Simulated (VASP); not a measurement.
# Lu (Fm-3m) in VASP: single point with PBE

Aim: the single point of Lu with PBE.

All numbers are computed with VASP 6.6.1; they aren't measurements. Logs are shortened: lines on timing, memory, paths and dates and some standing lists are left out, and cuts for length are marked.

## (1) The cell of the first run

It takes space group Fm-3m (No. 225, cubic). The conventional cell has a = 4.915 Å, b = 4.915 Å, c = 4.915 Å, α = 90.00°, β = 90.00°, γ = 90.00°. Within 4.6 Å of Lu (site symmetry m-3m) lie 12 Lu at 3.48 Å.

This isn't the form of Lu at room conditions, which is hcp.

## (2) Single point, PBE

Contents of INCAR:

```
SYSTEM = Lu
PREC = Accurate ; ENCUT = 600
EDIFF = 1E-6 ; ISMEAR = 0
SIGMA = 0.05 ; LREAL = .FALSE.
LASPH = .TRUE. ; NELM = 120
ALGO = Normal ; ISIF = 2
LWAVE = .FALSE. ; LCHARG = .FALSE.
GGA = PE ; NBANDS = 18
GGA_COMPAT = .FALSE.
```

Contents of KPOINTS:

```
Automatic mesh
0
G
  14 14 14
  0 0 0
```

Contents of POSCAR:

```
Lu
1.0
    0.0000000000      2.4573884971      2.4573884971
    2.4573884971      0.0000000000      2.4573884971
    2.4573884971      2.4573884971      0.0000000000
Lu
1
Direct
    0.0000000000      0.0000000000      0.0000000000
```

Potentials or basis: VASP PAW PBE potentials, release 64 (Lu).

Run with:

```sh
$ cat potpaw_PBE.64/Lu/POTCAR > POTCAR
$ mpirun -np 1 vasp_std > vasp.out
```

OUTCAR:

```text
SYSTEM = Lu
   PREC = Accurate
   ENCUT = 600
   EDIFF = 1E-6
   ISMEAR = 0
   LREAL = .FALSE.
   LASPH = .TRUE.
   NELM = 120
   ISIF = 2
   GGA = PE

 ion  position               nearest neighbor table
   1  0.000  0.000  0.000-

  LATTYP: Found a face centered cubic cell.
 ALAT       =     4.9147769942

  Lattice vectors:

 A1 = (   0.0000000000,   2.4573884971,   2.4573884971)
 A2 = (   2.4573884971,   0.0000000000,   2.4573884971)
 A3 = (   2.4573884971,   2.4573884971,   0.0000000000)

Analysis of symmetry for initial positions (statically):
=====================================================================
 Subroutine PRICEL returns:
 Original cell was already a primitive cell.

 Routine SETGRP: Setting up the symmetry group for a
 face centered cubic supercell.

 Subroutine GETGRP returns: Found 48 space group operations
 (whereof 48 operations were pure point group operations)
 out of a pool of 48 trial point group operations.

The static configuration has the point symmetry O_h .

Analysis of symmetry for dynamics (positions and initial velocities):
=====================================================================
 Subroutine PRICEL returns:
 Original cell was already a primitive cell.

 Routine SETGRP: Setting up the symmetry group for a
 face centered cubic supercell.

 Subroutine GETGRP returns: Found 48 space group operations
 (whereof 48 operations were pure point group operations)
 out of a pool of 48 trial point group operations.

The dynamic configuration has the point symmetry O_h .

 Subroutine INISYM returns: Found 48 space group operations
 (whereof 48 operations are pure point group operations),
 and found     1 'primitive' translations

----------------------------------------------------------------------------------------

                                     Primitive cell

  volume of cell :      29.6792

  direct lattice vectors                    reciprocal lattice vectors
     0.000000000  2.457388497  2.457388497    -0.203468031  0.203468031  0.203468031
     2.457388497  0.000000000  2.457388497     0.203468031 -0.203468031  0.203468031
     2.457388497  2.457388497  0.000000000     0.203468031  0.203468031 -0.203468031

  length of vectors
     3.475272141  3.475272141  3.475272141     0.352416968  0.352416968  0.352416968

  position of ions in fractional coordinates (direct lattice)
     0.000000000  0.000000000  0.000000000

  ion indices of the primitive-cell ions
   primitive index   ion index
                 1           1

----------------------------------------------------------------------------------------

 KPOINTS: Automatic mesh

Automatic generation of k-mesh.
 Grid dimensions read from file:
 generate k-points for:   14   14   14

 Generating k-lattice:

  Cartesian coordinates                     Fractional coordinates (reciprocal lattice)
    -0.014533431  0.014533431  0.014533431     0.071428571  0.000000000  0.000000000
     0.014533431 -0.014533431  0.014533431     0.000000000  0.071428571  0.000000000
     0.014533431  0.014533431 -0.014533431     0.000000000  0.000000000  0.071428571

  Length of vectors
     0.025172641  0.025172641  0.025172641

  Shift w.r.t. Gamma in fractional coordinates (k-lattice)
     0.000000000  0.000000000  0.000000000

 Subroutine IBZKPT returns following result:
 ===========================================

 Found    104 irreducible k-points:

 Following reciprocal coordinates:
            Coordinates               Weight
  0.000000  0.000000  0.000000      1.000000
  0.071429  0.000000  0.000000      8.000000
  0.142857  0.000000  0.000000      8.000000
  0.214286  0.000000  0.000000      8.000000
  0.285714  0.000000  0.000000      8.000000
  0.357143  0.000000  0.000000      8.000000
[... 16 lines left out ...]
  0.214286  0.142857  0.000000     24.000000
  0.285714  0.142857  0.000000     24.000000
 [... further k-points ...]
   k-points           NKPTS =    104   k-points in BZ     NKDIM =    104   number of bands    NBANDS=     18
   number of dos      NEDOS =    301   number of ions     NIONS =      1
   total plane-waves  NPLWV =  21952
   dimension x,y,z NGX =    28 NGY =   28 NGZ =   28
   dimension x,y,z NGXF=    56 NGYF=   56 NGZF=   56
   ions per type =               1
   NGX,Y,Z   is equivalent  to a cutoff of  13.39, 13.39, 13.39 a.u.
   NGXF,Y,Z  is equivalent  to a cutoff of  26.79, 26.79, 26.79 a.u.
 SYSTEM =  Lu
   PREC   = accura    normal or accurate (medium, high low for compatibility)
   ISTART =      0    job   : 0-new  1-cont  2-samecut
   ICHARG =      2    charge: 1-file 2-atom 10-const
   ISPIN  =      1    spin polarized calculation?
   LNONCOLLINEAR =      F non collinear calculations
   LSORBIT =      F    spin-orbit coupling
   LASPH  =      T    aspherical Exc in radial PAW
   ENCUT  =  600.0 eV  44.10 Ry    6.64 a.u.   6.94  6.94  6.94*2*pi/ulx,y,z
   NELM   =    120;   NELMIN=  2; NELMDL= -5     # of ELM steps
   EDIFF  = 0.1E-05   stopping-criterion for ELM
   LREAL  =      F    real-space projection
   EDIFFG = 0.1E-04   stopping-criterion for IOM
   NSW    =      0    number of steps for IOM
   IBRION =     -1    ionic relax: 0-MD 1-quasi-New 2-CG
   NFREE  =      0    steps in history (QN), initial steepest desc. (CG)
   ISIF   =      2    stress and relaxation
   ISYM   =      2    0-nonsym 1-usesym 2-fastsym
   POTIM  = 0.5000    time-step for ionic-motion
   TEBEG  =    0.0;   TEEND  =   0.0 temperature during run
   PSTRESS=    0.0 pullay stress
   NELECT =      25.0000    total number of electrons
   NUPDOWN=      -1.0000    fix difference up-down
   EMIN   =  10.00;   EMAX   =-10.00  energy-range for DOS
   EFERMI =   0.00;   METHOD = LEGACY
   ISMEAR =     0;   SIGMA  =   0.05  broadening in eV -4-tet -1-fermi 0-gaus
   EFERMI_NEDOS =   21; number of points for ismear=-14 and -15
   IALGO  =     38    algorithm
   IMIX   =      4    mixing-type and parameters
     AMIX     =   0.40;   BMIX     =  1.00
     AMIX_MAG =   1.60;   BMIX_MAG =  1.00
  volume/ion in A,a.u.               =      29.68       200.28
  Fermi-wavevector in a.u.,A,eV,Ry     =   1.546100  2.921706 32.523725  2.390426
  Thomas-Fermi vector in A             =   2.651385
   LORBIT       =      0    0 simple, 1 ext, 2 COOP (PROOUT), +10 PAW based schemes
   GGA     = PE    functional components
   LHFCALC =     F    Hartree Fock is set to
   AEXX    =    0.0000 exact exchange contribution
   IVDW    =     0    specifies the selected vdW correction
   LEPSILON=     F    determine dielectric tensor
   LRPA    =     F    only Hartree local field effects (RPA)
 non-spin polarized calculation
 Gauss-broadening in eV      SIGMA  =   0.05
  energy-cutoff  :      600.00
  volume of cell :       29.68
 maximum number of plane-waves:      1006
   NGX = 13   NGY = 13   NGZ = 13

 number of electron      24.9999998 magnetization

 Free energy of the ion-electron system (eV)
  ---------------------------------------------------
  ext. energy  EPLUGINS =         0.00000000
  ---------------------------------------------------
  free energy    TOTEN  =        -4.47904222 eV

  energy without entropy =       -4.47720331  energy(sigma->0) =       -4.47812277

 E-fermi :   2.2105     XC(G=0): -10.5736

 val. band max:        2.2056979596   @ k =  -0.4286   0.1429   0.0000
 cond. band min:       2.2138512879   @ k =  -0.2857   0.5000   0.2143
 fundamental gap:      0.0081533283
 Fermi energy:         2.2105309700

 k-point     1 :       0.0000    0.0000    0.0000
  band No.  band energies     occupation
      1     -54.0682      2.00000
      2     -24.5031      2.00000
      3     -24.5031      2.00000
      4     -24.5031      2.00000
      5      -3.8235      2.00000
      6      -2.8612      2.00000
[... 10 lines left out ...]
     17       6.7553      0.00000
     18      12.3806      0.00000

 k-point     2 :       0.0714    0.0000    0.0000
  band No.  band energies     occupation
      1     -54.0669      2.00000
      2     -24.5271      2.00000
      3     -24.5063      2.00000
      4     -24.5063      2.00000
      5      -3.6848      2.00000
      6      -2.8585      2.00000
[... 10 lines left out ...]
     17       6.6761      0.00000
     18      12.7057      0.00000

 k-point     3 :       0.1429    0.0000    0.0000
  band No.  band energies     occupation
      1     -54.0632      2.00000
      2     -24.5937      2.00000
      3     -24.5151      2.00000
      4     -24.5151      2.00000
      5      -3.2829      2.00000
      6      -2.8512      2.00000
[... 10 lines left out ...]
     17       6.5326      0.00000
     18      13.3281      0.00000

 k-point     4 :       0.2143    0.0000    0.0000
  band No.  band energies     occupation
      1     -54.0578      2.00000
      2     -24.6883      2.00000
      3     -24.5277      2.00000
      4     -24.5277      2.00000
      5      -2.8432      2.00000
      6      -2.8176      2.00000
[... 10 lines left out ...]
     17       6.5715      0.00000
     18      12.5525      0.00000

 k-point     5 :       0.2857    0.0000    0.0000
  band No.  band energies     occupation
      1     -54.0518      2.00000
      2     -24.7912      2.00000
      3     -24.5417      2.00000
      4     -24.5417      2.00000
      5      -2.8415      2.00000
      6      -2.8076      2.00000
[... 10 lines left out ...]
     17       6.9706      0.00000
     18      11.6682      0.00000

 k-point     6 :       0.3571    0.0000    0.0000
  band No.  band energies     occupation
      1     -54.0464      2.00000
      2     -24.8821      2.00000
      3     -24.5543      2.00000
      4     -24.5543      2.00000
      5      -2.8445      2.00000
      6      -2.8073      2.00000
[... 10 lines left out ...]
     17       7.6026      0.00000
     18      10.9341      0.00000

 k-point     7 :       0.4286    0.0000    0.0000
  band No.  band energies     occupation
      1     -54.0427      2.00000
      2     -24.9441      2.00000
      3     -24.5630      2.00000
      4     -24.5630      2.00000
      5      -2.8475      2.00000
      6      -2.8156      2.00000
[... 10 lines left out ...]
     17       8.2079      0.00000
     18      10.3594      0.00000

 k-point     8 :       0.5000    0.0000    0.0000
  band No.  band energies     occupation
      1     -54.0414      2.00000
      2     -24.9660      2.00000
      3     -24.5661      2.00000
      4     -24.5661      2.00000
      5      -2.8486      2.00000
      6      -2.8186      2.00000
[... 10 lines left out ...]
     17       8.4712      0.00000
     18      10.1115      0.00000
[... 229 lines left out ...]
     17       7.1342      0.00000
     18      12.4858      0.00000

 k-point    20 :      -0.1429    0.0714    0.0000
  band No.  band energies     occupation
      1     -54.0605      2.00000
      2     -24.6314      2.00000
      3     -24.5374      2.00000
      4     -24.5149      2.00000
      5      -2.9830      2.00000
      6      -2.8458      2.00000
[... 10 lines left out ...]
     17       6.8282      0.00000
     18      13.4103      0.00000

 k-point    21 :      -0.0714    0.0714    0.0000
  band No.  band energies     occupation
      1     -54.0648      2.00000
      2     -24.5601      2.00000
      3     -24.5202      2.00000
      4     -24.5075      2.00000
      5      -3.4582      2.00000
      6      -2.8541      2.00000
[... 10 lines left out ...]
     17       6.7492      0.00000
     18      13.2033      0.00000

 k-point    22 :       0.1429    0.1429    0.0000
  band No.  band energies     occupation
      1     -54.0615      2.00000
      2     -24.5912      2.00000
      3     -24.5351      2.00000
      4     -24.5351      2.00000
      5      -3.1034      2.00000
      6      -2.8468      2.00000
[... 10 lines left out ...]
     17       7.0337      0.00000
     18      13.9858      0.00000

 k-point    23 :       0.2143    0.1429    0.0000
  band No.  band energies     occupation
      1     -54.0575      2.00000
      2     -24.6527      2.00000
      3     -24.5510      2.00000
      4     -24.5473      2.00000
      5      -2.8381      2.00000
      6      -2.8161      2.00000
[... 10 lines left out ...]
     17       7.1727      0.00000
     18      14.1162      0.00000

 k-point    24 :       0.2857    0.1429    0.0000
  band No.  band energies     occupation
      1     -54.0522      2.00000
      2     -24.7368      2.00000
      3     -24.5668      2.00000
      4     -24.5619      2.00000
      5      -2.8306      2.00000
      6      -2.8130      2.00000
[... 10 lines left out ...]
     17       7.4585      0.00000
     18      13.0900      0.00000

 [... further k-points ...]

------------------------ aborting loop because EDIFF is reached ----------------------------------------

  FORCE on cell =-STRESS in cart. coord.  units (eV):
  Direction    XX          YY          ZZ          XY          YZ          ZX
  --------------------------------------------------------------------------------------
  -------------------------------------------------------------------------------------
  Total       -0.1590713     -0.1590713     -0.1590713     -0.0000000     -0.0000000     -0.0000000
  in kB       -8.5871862     -8.5871862     -8.5871862     -0.0000000     -0.0000000     -0.0000000
  external PRESSURE =      -8.5871862 kB  Pullay stress =       0.0000000 kB

 VOLUME and BASIS-vectors are now :
 -----------------------------------------------------------------------------
  energy-cutoff  :      600.00
  volume of cell :       29.68
      direct lattice vectors                 reciprocal lattice vectors
     0.000000000  2.457388497  2.457388497    -0.203468031  0.203468031  0.203468031
     2.457388497  0.000000000  2.457388497     0.203468031 -0.203468031  0.203468031
     2.457388497  2.457388497  0.000000000     0.203468031  0.203468031 -0.203468031

 POSITION                                       TOTAL-FORCE (eV/Angst)
 -----------------------------------------------------------------------------------
      0.00000      0.00000      0.00000         0.000000      0.000000      0.000000
 -----------------------------------------------------------------------------------
    total drift:                               -0.000000     -0.000000     -0.000000

  FREE ENERGIE OF THE ION-ELECTRON SYSTEM (eV)
  ---------------------------------------------------
  free  energy   TOTEN  =        -4.4790422183 eV

  energy  without entropy=       -4.4772033143  energy(sigma->0) =       -4.47812277
```

Run time: 58 s. Hardware: 1 thread of Intel Xeon 8481C, shared host; peak memory 0.22 GiB.

Results:

| Item | Value |
| --- | --- |
| Free energy | -4.4790 eV |
| Pressure | -0.9 GPa |
| Band gap on the k mesh | zero (an odd number of electrons rules out a gap without spin polarisation) |

Caveat: spin-orbit coupling is left out, which moves the levels of the heavy elements.
